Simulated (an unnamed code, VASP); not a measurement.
# BP: VASP beside the unnamed code

```
B P
1.0
     0.00000    2.26900    2.26900
     2.26900    0.00000    2.26900
     2.26900    2.26900    0.00000
B P
1 1
Direct
  0.00000 0.00000 0.00000
  0.25000 0.25000 0.25000
```

Alike in both runs: task relaxation of the atoms; functional PBE; k mesh 16 × 16 × 16; occupations fermi-dirac, width 0.02 eV; no spin polarisation.

|  | VASP | unnamed code |
| --- | --- | --- |
| version | VASP 6.6.1 | unnamed code |
| potentials or method | VASP PAW PBE potentials, release 64 (B, P) | plane-wave PAW, scalar-relativistic |
| plane-wave cutoff (eV) | 520 | 420 |
| valence electrons in the cell | 8 | 8 |

```tsv
	VASP	unnamed code	unnamed code less VASP
gap on the k mesh at the Fermi level, each at its own relaxed structure (eV)	1.25	1.25	+0.004
```

The unnamed code's warnings: stress scf threshold loose.

Noted on VASP's run: the relaxation stopped at its first step, so nothing moved.

Cost of the runs:

- unnamed code: 3.2 s of wall time on 1 thread of an Intel Xeon 6975P-C (Granite Rapids), started by `dft run input.yaml --threads 1 --pin off --max-ram 3072MiB --backend cpu --events-out ev --progress --plain --runs-dir out`.

Each run was timed once on a host shared with other jobs, which can slow it. The unnamed code's time covers its whole relaxation. The unnamed code was a development build. These times show the scale of the cost.
